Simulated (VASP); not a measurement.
# CdTe (F-43m) in VASP: notebook

The runs below take CdTe through single point, with LDA.

All numbers are computed with VASP 6.6.1; they aren't measurements. Logs are shortened: lines on timing, memory, paths and dates and some standing lists are left out, and cuts for length are marked.

### 1 The cell of the first run

Symmetry: F-43m, No. 216, cubic system. The conventional cell has a = 6.210 Å, b = 6.210 Å, c = 6.210 Å, α = 90.00°, β = 90.00°, γ = 90.00°. Cd (site symmetry -43m) has 4 Te at 2.69 Å within 3.5 Å. Within 3.5 Å of Te (site symmetry -43m) lie 4 Cd at 2.69 Å.

### 2 Single point, LDA (29.93 Å³/atom)

Contents of INCAR:

```
ALGO = Normal
EDIFF = 1E-6
ENCUT = 500
GGA = CA
GGA_COMPAT = F
ISIF = 2
ISMEAR = 0
LASPH = T
LCHARG = F
LREAL = F
LWAVE = F
NBANDS = 16
NELM = 120
PREC = Accurate
SIGMA = 0.02
```

Contents of KPOINTS:

```
k-points
0
Gamma
  8 8 8
```

Contents of POSCAR:

```
CdTe
1.0
    0.0000000000      3.1047719999      3.1047719999
    3.1047719999      0.0000000000      3.1047719999
    3.1047719999      3.1047719999      0.0000000000
Cd Te
1 1
Direct
    0.0000000000      0.0000000000      0.0000000000
    0.2500000000      0.2500000000      0.2500000000
```

Potentials or basis: VASP PAW LDA potentials, release 64 (Cd, Te).

Launch:

```sh
$ cat potpaw_LDA.64/Cd/POTCAR potpaw_LDA.64/Te/POTCAR > POTCAR
$ mpirun -np 1 vasp_std > vasp.out
```

OUTCAR:

```text
EDIFF = 1E-6
   ENCUT = 500
   GGA = CA
   ISIF = 2
   ISMEAR = 0
   LASPH = T
   LREAL = F
   NELM = 120
   PREC = Accurate

 ion  position               nearest neighbor table
   1  0.000  0.000  0.000-   2 2.69   2 2.69   2 2.69   2 2.69
   2  0.250  0.250  0.250-   1 2.69   1 2.69   1 2.69   1 2.69

  LATTYP: Found a face centered cubic cell.
 ALAT       =     6.2095439998

  Lattice vectors:

 A1 = (   0.0000000000,   3.1047719999,   3.1047719999)
 A2 = (   3.1047719999,   0.0000000000,   3.1047719999)
 A3 = (   3.1047719999,   3.1047719999,   0.0000000000)

Analysis of symmetry for initial positions (statically):
=====================================================================
 Subroutine PRICEL returns:
 Original cell was already a primitive cell.

 Routine SETGRP: Setting up the symmetry group for a
 face centered cubic supercell.

 Subroutine GETGRP returns: Found 24 space group operations
 (whereof 24 operations were pure point group operations)
 out of a pool of 48 trial point group operations.

The static configuration has the point symmetry T_d .

Analysis of symmetry for dynamics (positions and initial velocities):
=====================================================================
 Subroutine PRICEL returns:
 Original cell was already a primitive cell.

 Routine SETGRP: Setting up the symmetry group for a
 face centered cubic supercell.

 Subroutine GETGRP returns: Found 24 space group operations
 (whereof 24 operations were pure point group operations)
 out of a pool of 48 trial point group operations.

The dynamic configuration has the point symmetry T_d .

 Subroutine INISYM returns: Found 24 space group operations
 (whereof 24 operations are pure point group operations),
 and found     1 'primitive' translations

----------------------------------------------------------------------------------------

                                     Primitive cell

  volume of cell :      59.8576

  direct lattice vectors                    reciprocal lattice vectors
     0.000000000  3.104772000  3.104772000    -0.161042421  0.161042421  0.161042421
     3.104772000  0.000000000  3.104772000     0.161042421 -0.161042421  0.161042421
     3.104772000  3.104772000  0.000000000     0.161042421  0.161042421 -0.161042421

  length of vectors
     4.390810670  4.390810670  4.390810670     0.278933656  0.278933656  0.278933656

  position of ions in fractional coordinates (direct lattice)
     0.000000000  0.000000000  0.000000000
[... 77 lines left out ...]
   NELM   =    120;   NELMIN=  2; NELMDL= -5     # of ELM steps
   EDIFF  = 0.1E-05   stopping-criterion for ELM
   LREAL  =      F    real-space projection
   EDIFFG = 0.1E-04   stopping-criterion for IOM
   NSW    =      0    number of steps for IOM
   IBRION =     -1    ionic relax: 0-MD 1-quasi-New 2-CG
   NFREE  =      0    steps in history (QN), initial steepest desc. (CG)
   ISIF   =      2    stress and relaxation
   ISYM   =      2    0-nonsym 1-usesym 2-fastsym
   POTIM  = 0.5000    time-step for ionic-motion
   TEBEG  =    0.0;   TEEND  =   0.0 temperature during run
   PSTRESS=    0.0 pullay stress
   NELECT =      18.0000    total number of electrons
   NUPDOWN=      -1.0000    fix difference up-down
   EMIN   =  10.00;   EMAX   =-10.00  energy-range for DOS
   EFERMI =   0.00;   METHOD = LEGACY
   ISMEAR =     0;   SIGMA  =   0.02  broadening in eV -4-tet -1-fermi 0-gaus
   EFERMI_NEDOS =   21; number of points for ismear=-14 and -15
   IALGO  =     38    algorithm
   IMIX   =      4    mixing-type and parameters
     AMIX     =   0.40;   BMIX     =  1.00
     AMIX_MAG =   1.60;   BMIX_MAG =  1.00
  volume/ion in A,a.u.               =      29.93       201.97
  Fermi-wavevector in a.u.,A,eV,Ry     =   1.096796  2.072644 16.367292  1.202962
  Thomas-Fermi vector in A             =   2.233145
   LORBIT       =      0    0 simple, 1 ext, 2 COOP (PROOUT), +10 PAW based schemes
   GGA     = CA    functional components
   LHFCALC =     F    Hartree Fock is set to
   AEXX    =    0.0000 exact exchange contribution
   IVDW    =     0    specifies the selected vdW correction
   LEPSILON=     F    determine dielectric tensor
   LRPA    =     F    only Hartree local field effects (RPA)
 non-spin polarized calculation
 Gauss-broadening in eV      SIGMA  =   0.02
  energy-cutoff  :      500.00
  volume of cell :       59.86
 maximum number of plane-waves:      1540
   NGX = 17   NGY = 17   NGZ = 17

 number of electron      18.0000006 magnetization

 Free energy of the ion-electron system (eV)
  ---------------------------------------------------
  ext. energy  EPLUGINS =         0.00000000
  ---------------------------------------------------
  free energy    TOTEN  =        -5.94527640 eV

  energy without entropy =       -5.94527640  energy(sigma->0) =       -5.94527640

 E-fermi :   3.5372     XC(G=0):  -9.5099

 val. band max:        3.4447069409   @ k =   0.0000   0.0000   0.0000
 cond. band min:       4.3986717628   @ k =   0.0000   0.0000   0.0000
 fundamental gap:      0.9539648220
 Fermi energy:         3.5372255365

 k-point     1 :       0.0000    0.0000    0.0000
  band No.  band energies     occupation
      1      -8.6229      2.00000
      2      -5.3924      2.00000
      3      -5.3924      2.00000
      4      -5.3924      2.00000
      5      -5.0203      2.00000
      6      -5.0203      2.00000
[... 433 lines left out ...]
      3      -5.2485      2.00000
      4      -5.0479      2.00000
      5      -5.0153      2.00000
      6      -4.4289      2.00000
[... 8 lines left out ...]
     15      13.5704      0.00000
     16      14.3279      0.00000

 [... further k-points ...]

------------------------ aborting loop because EDIFF is reached ----------------------------------------

  FORCE on cell =-STRESS in cart. coord.  units (eV):
  Direction    XX          YY          ZZ          XY          YZ          ZX
  --------------------------------------------------------------------------------------
  -------------------------------------------------------------------------------------
  Total        2.2001987      2.2001987      2.2001987      0.0000000     -0.0000000      0.0000000
  in kB       58.8915993     58.8915993     58.8915993      0.0000000     -0.0000000      0.0000000
  external PRESSURE =      58.8915993 kB  Pullay stress =       0.0000000 kB

 VOLUME and BASIS-vectors are now :
 -----------------------------------------------------------------------------
  energy-cutoff  :      500.00
  volume of cell :       59.86
      direct lattice vectors                 reciprocal lattice vectors
     0.000000000  3.104772000  3.104772000    -0.161042421  0.161042421  0.161042421
     3.104772000  0.000000000  3.104772000     0.161042421 -0.161042421  0.161042421
     3.104772000  3.104772000  0.000000000     0.161042421  0.161042421 -0.161042421

 POSITION                                       TOTAL-FORCE (eV/Angst)
 -----------------------------------------------------------------------------------
      0.00000      0.00000      0.00000        -0.000000     -0.000000     -0.000000
      1.55239      1.55239      1.55239         0.000000      0.000000      0.000000
 -----------------------------------------------------------------------------------
    total drift:                               -0.000000     -0.000000     -0.000000

  FREE ENERGIE OF THE ION-ELECTRON SYSTEM (eV)
  ---------------------------------------------------
  free  energy   TOTEN  =        -5.9452763955 eV

  energy  without entropy=       -5.9452763955  energy(sigma->0) =       -5.94527640
```

OSZICAR:

```text
N       E                     dE             d eps       ncg     rms          rms(c)
DAV:   1     0.100716990397E+03    0.10072E+03   -0.82276E+03   936   0.957E+02
DAV:   2    -0.265199919642E+01   -0.10337E+03   -0.98190E+02  1128   0.239E+02
DAV:   3    -0.616360253756E+01   -0.35116E+01   -0.35076E+01  1136   0.456E+01
DAV:   4    -0.619559545030E+01   -0.31993E-01   -0.31992E-01  1408   0.398E+00
DAV:   5    -0.619564884856E+01   -0.53398E-04   -0.53398E-04  1208   0.161E-01    0.745E+00
DAV:   6    -0.597147303516E+01    0.22418E+00   -0.37690E-01  1168   0.854E+00    0.575E+00
DAV:   7    -0.594726880174E+01    0.24204E-01   -0.11003E-01  1160   0.231E+00    0.190E+00
DAV:   8    -0.594553467022E+01    0.17341E-02   -0.12671E-02  1040   0.139E+00    0.487E-01
DAV:   9    -0.594528669728E+01    0.24797E-03   -0.89070E-04  1176   0.344E-01    0.147E-01
DAV:  10    -0.594527538738E+01    0.11310E-04   -0.93164E-05  1176   0.803E-02    0.587E-02
DAV:  11    -0.594527717359E+01   -0.17862E-05   -0.23836E-05  1248   0.523E-02    0.233E-02
DAV:  12    -0.594527639553E+01    0.77807E-06   -0.16813E-06   896   0.159E-02
   1 F= -.59452764E+01 E0= -.59452764E+01  d E =-.336304E-13
```

It took 19 s on 1 thread of Intel Xeon (Emerald Rapids), shared host; peak memory 0.16 GiB.

Results:

| Property | Result |
| --- | --- |
| Free energy | -5.9453 eV |
| Pressure | 5.9 GPa |
| Band gap on the k mesh | 0.95 eV |

Levels at points of the mesh, in eV from the valence-band top:
| k point | band 6 | band 7 | band 8 | band 9 | band 10 | band 11 | band 12 | band 13 |
| --- | --- | --- | --- | --- | --- | --- | --- | --- |
| (0.00, 0.00, 0.00) | -8.46 | 0.00 | 0.00 | 0.00 | 0.95 | 4.38 | 4.38 | 4.38 |
| (0.50, 0.00, 0.00) | -8.00 | -5.30 | -1.00 | -1.00 | 1.78 | 5.02 | 5.02 | 6.86 |
| (0.50, 0.50, 0.00) | -7.82 | -5.05 | -2.38 | -2.38 | 2.14 | 2.47 | 9.40 | 9.64 |

Caveat: the cell stands under pressure; spin-orbit coupling is left out, which moves the levels of the heavy elements.

(Continued in part 2 of 2.)
